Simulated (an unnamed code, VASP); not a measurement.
## TiMo59S119 in VASP and in the unnamed code

```
Mo S Ti
1.0
    15.61164    0.00000    0.00000
     0.00000   16.22410    0.00000
     0.00000    0.00000   12.08270
Mo S Ti
59 119 1
Direct
  0.00007 0.22230 0.25164
  0.10018 0.05575 0.25135
  0.00000 0.11117 0.75066
  0.10004 0.27782 0.75058
  0.00060 0.55605 0.25130
  0.10029 0.38933 0.25160
  0.99998 0.44445 0.75035
  0.10001 0.61099 0.75016
  0.00020 0.88895 0.25080
  0.10032 0.72249 0.25039
  0.99992 0.77770 0.75024
  0.09998 0.94441 0.75046
  0.20053 0.22260 0.25162
  0.30016 0.05508 0.25138
  0.20002 0.11113 0.75056
  0.30009 0.27786 0.75033
  0.20090 0.55608 0.25054
  0.30088 0.38999 0.25051
  0.20011 0.44446 0.75023
  0.30022 0.61109 0.75007
  0.20014 0.88885 0.25046
  0.30080 0.72180 0.24753
  0.20003 0.77769 0.75014
  0.30005 0.94440 0.75027
  0.40013 0.22203 0.25102
  0.49986 0.05471 0.25127
  0.40000 0.11121 0.75038
  0.50003 0.27797 0.75013
  0.40149 0.55861 0.24375
  0.49966 0.38955 0.24848
  0.40021 0.44461 0.75000
  0.50001 0.61112 0.74981
  0.40000 0.88787 0.25043
  0.49788 0.71920 0.24359
  0.40010 0.77760 0.75006
  0.50001 0.94442 0.75015
  0.59986 0.22148 0.25100
  0.69970 0.05440 0.25143
  0.59997 0.11127 0.75034
  0.69994 0.27797 0.75022
  0.69955 0.38800 0.25049
  0.59991 0.44455 0.74972
  0.69988 0.61117 0.74965
  0.59929 0.88716 0.25029
  0.69897 0.72184 0.24826
  0.59995 0.77758 0.74991
  0.69995 0.94446 0.75020
  0.79978 0.22159 0.25150
  0.90002 0.05522 0.25138
  0.79998 0.11125 0.75053
  0.89995 0.27788 0.75053
  0.80047 0.55619 0.25046
  0.89971 0.38911 0.25151
  0.79983 0.44456 0.75001
  0.89987 0.61107 0.75003
  0.79992 0.88850 0.25072
  0.90018 0.72235 0.25062
  0.79986 0.77770 0.74999
  0.89992 0.94444 0.75042
  0.00001 0.22227 0.62057
  0.09998 0.05561 0.62051
  0.00004 0.11102 0.38141
  0.10033 0.27809 0.38146
  0.99997 0.22236 0.88074
  0.10004 0.05553 0.88069
  0.00002 0.11129 0.12148
  0.10021 0.27806 0.12183
  0.99999 0.55551 0.62009
  0.10004 0.38887 0.62033
  0.00001 0.44488 0.38134
  0.10129 0.61169 0.38088
  0.99989 0.55561 0.88033
  0.10008 0.38905 0.88054
  0.00005 0.44458 0.12168
  0.10027 0.61114 0.12081
  0.99997 0.88893 0.62032
  0.09998 0.72218 0.62012
  0.00030 0.77780 0.38065
  0.10034 0.94425 0.38085
  0.99993 0.88879 0.88048
  0.09999 0.72212 0.88022
  0.00011 0.77803 0.12056
  0.10004 0.94491 0.12087
  0.20001 0.22225 0.62046
  0.29998 0.05560 0.62035
  0.20040 0.11116 0.38137
  0.30101 0.27895 0.38109
  0.20014 0.22233 0.88062
  0.30009 0.05551 0.88053
  0.20030 0.11140 0.12156
  0.30021 0.27816 0.12128
  0.20017 0.55557 0.62002
  0.30018 0.38898 0.62005
  0.20106 0.44524 0.38092
  0.30505 0.61218 0.37828
  0.20015 0.55561 0.88021
  0.30026 0.38909 0.88027
  0.20019 0.44465 0.12142
  0.29983 0.61035 0.11741
  0.19996 0.88890 0.62021
  0.30012 0.72215 0.61989
  0.20137 0.77718 0.37929
  0.30038 0.94329 0.38098
  0.20006 0.88879 0.88035
  0.30007 0.72217 0.88023
  0.19952 0.77826 0.11958
  0.30017 0.94445 0.12073
  0.40003 0.22229 0.62015
  0.49998 0.05564 0.62025
  0.40015 0.11088 0.38121
  0.50001 0.27897 0.37977
  0.40011 0.22239 0.88044
  0.50001 0.05554 0.88040
  0.40002 0.11065 0.12132
  0.50002 0.27704 0.12067
  0.40022 0.55572 0.61941
  0.50001 0.38899 0.61956
  0.40307 0.45013 0.37737
  0.40037 0.55575 0.88018
  0.50021 0.38907 0.88019
  0.39981 0.44523 0.11851
  0.50052 0.61059 0.11488
  0.40001 0.88876 0.62003
  0.49993 0.72199 0.61938
  0.40157 0.77295 0.37819
  0.49984 0.94293 0.38078
  0.40009 0.88874 0.88020
  0.50004 0.72186 0.88014
  0.40059 0.77824 0.11736
  0.49991 0.94382 0.12112
  0.59999 0.22236 0.62007
  0.70002 0.05567 0.62035
  0.59974 0.11034 0.38127
  0.69942 0.27757 0.38101
  0.59997 0.22246 0.88041
  0.69992 0.05556 0.88044
  0.59989 0.11009 0.12128
  0.70003 0.27676 0.12115
  0.59972 0.55572 0.61918
  0.69987 0.38894 0.61971
  0.59823 0.44793 0.37715
  0.69598 0.61061 0.37715
  0.59993 0.55566 0.87976
  0.69978 0.38915 0.88019
  0.60103 0.44413 0.11864
  0.70065 0.61007 0.11847
  0.59998 0.88879 0.61996
  0.69990 0.72221 0.61947
  0.59624 0.77196 0.37724
  0.69919 0.94255 0.38092
  0.59996 0.88867 0.88013
  0.69998 0.72204 0.88007
  0.59899 0.77720 0.11819
  0.69953 0.94364 0.12098
  0.80001 0.22232 0.62034
  0.90001 0.05566 0.62050
  0.79967 0.11030 0.38133
  0.89970 0.27780 0.38135
  0.79986 0.22243 0.88061
  0.89992 0.05556 0.88066
  0.79976 0.11044 0.12157
  0.89988 0.27774 0.12176
  0.79990 0.55565 0.61964
  0.89997 0.38890 0.62023
  0.79895 0.44493 0.38041
  0.89994 0.61153 0.38085
  0.79974 0.55571 0.88009
  0.89977 0.38913 0.88047
  0.79971 0.44448 0.12180
  0.90075 0.61122 0.12092
  0.79998 0.88894 0.62010
  0.89991 0.72222 0.61993
  0.79866 0.77685 0.37954
  0.89990 0.94388 0.38098
  0.79986 0.88876 0.88031
  0.89979 0.72212 0.88022
  0.80025 0.77778 0.12031
  0.90002 0.94443 0.12095
  0.59838 0.55637 0.24400
```

Alike in both runs: functional PBE; k mesh 1 × 1 × 1; occupations fermi-dirac, width 0.01 eV; no spin polarisation.

The unnamed code relaxed the structure, and its values are those at the end. VASP's run is a single point on that final structure, the one shown.

```csv
,VASP,unnamed code
version,VASP 6.6.1,unnamed code
potentials or method,"VASP PAW PBE potentials, release 64 (Mo_sv, S, Ti_sv)",plane-wave PAW DFT
plane-wave cutoff (eV),400,420
valence electrons in the cell,1552,1552
```

|  | VASP | unnamed code | unnamed code less VASP |
| --- | --- | --- | --- |
| rms of the force components (eV/Å) | 0.006 | 0.001 | -0.0050 |

How long it took:

|  | VASP | unnamed code |
| --- | --- | --- |
| wall time | not given | 12 s |
| run on | 1 MPI rank | 4 threads |
| processor | AMD EPYC 7R13 (Zen 3) | AMD EPYC 7R13 (Zen 3) |
| GPUs | 1 NVIDIA H100 GPU | 1 NVIDIA H100 GPU |
| launch command | `mpirun -np 1 vasp_gam > vasp.out` | not recorded |

Each time is that of a single run on a host shared with other jobs, which can slow it. The unnamed code's time covers its whole relaxation, of 6 steps. The unnamed code was a development build. These times show the scale of the cost.
